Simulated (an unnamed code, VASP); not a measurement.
**Ba2SeO: VASP beside the unnamed code**

POSCAR

```
Ba2SeO
1.0
    4.4010517887      0.0000000000      0.0000000000
    0.0000000000      4.4010517887      0.0000000000
    0.0000000000      0.0000000000      6.2351468618
O Ba Se
1 2 1
Direct
    0.0000000000      0.0000000000      0.0000000000
    0.0000000000      0.0000000000      0.5000000000
    0.5000000000      0.5000000000      0.0000000000
    0.5000000000      0.5000000000      0.5000000000
```

INCAR.step1

```
SYSTEM = Ba2SeO
  PREC = Accurate
  ENCUT = 520
  EDIFF = 1E-5
  ISMEAR = 0
  SIGMA = 0.01
  LREAL = .FALSE.
  LASPH = .TRUE.
  NELM = 120
  ALGO = Normal
  ISIF = 2
  LWAVE = .TRUE.
  LCHARG = .FALSE.
  GGA = PE
  NBANDS = 24
  GGA_COMPAT = .FALSE.
```

The input INCAR.step2:

```
SYSTEM = Ba2SeO
  PREC = Accurate
  ENCUT = 520
  EDIFF = 1E-6
  ISMEAR = 0
  SIGMA = 0.01
  LREAL = .FALSE.
  LASPH = .TRUE.
  NELM = 120
  ALGO = Normal
  ISIF = 2
  LWAVE = .FALSE.
  LCHARG = .FALSE.
  GGA = PE
  LHFCALC = .TRUE.
  HFSCREEN = 0.2079
  PRECFOCK = Normal
  ISTART = 1
  NBANDS = 24
  GGA_COMPAT = .FALSE.
```

File KPOINTS:

```
regular mesh
0
G
  4 4 2
  0 0 0
```

Input for the unnamed code:

```yaml
crystal:
  lattice:
    - [4.4010517887, 0.0, 0.0]
    - [0.0, 4.4010517887, 0.0]
    - [0.0, 0.0, 6.2351468618]
  atoms:
    - { symbol: O, position: [0.0, 0.0, 0.0] }
    - { symbol: Ba, position: [0.0, 0.0, 0.5] }
    - { symbol: Se, position: [0.5, 0.5, 0.5] }
    - { symbol: Ba, position: [0.5, 0.5, 0.0] }
kpoints:
  mp_grid: { grid: [4, 4, 2] }
hamiltonian:
  xc: hse06
scf:
  occupations: { method: fixed }
  n_extra_bands: 5
output:
  forces: true
  stress: true
  eigenvalues: true
```

Alike in both runs: task single point; functional HSE06; k mesh 4 × 4 × 2; no spin polarisation.

```csv
,VASP,unnamed code
version,VASP 6.6.1,unnamed code
potentials or method,"VASP PAW PBE potentials, release 64 (O, Ba_sv, Se)","plane waves, PAW"
plane-wave cutoff (eV),520,420
occupations,"gaussian, width 0.01 eV",fixed
valence electrons in the cell,32,42
```

```tsv
	VASP	unnamed code	unnamed code less VASP
gap on the k mesh at the Fermi level (eV)	2.46	2.52	+0.061
pressure (GPa)	0.6	0.0	-0.61
```

VASP's potentials hold 32 valence electrons a cell and the unnamed code's 42, so a difference there can come from the potentials and not from the codes. The unnamed code's warnings: stress exchange threshold loose, stress scf threshold loose.

The k mesh is coarse, so the values compare programs but aren't converged. Spin-orbit coupling is off throughout.

Run times:

- unnamed code: 19 s of wall time on 4 threads of an Arm Neoverse V1, started by `dft run input.yaml --threads 4 --pin off --max-ram 3686MiB --backend cpu --events-out ev --progress --plain --runs-dir out`.

Each time is that of a single run on a shared host, so it is rough. A time includes anything else that the run computed. The unnamed code was a development build. These times show the scale of the cost.
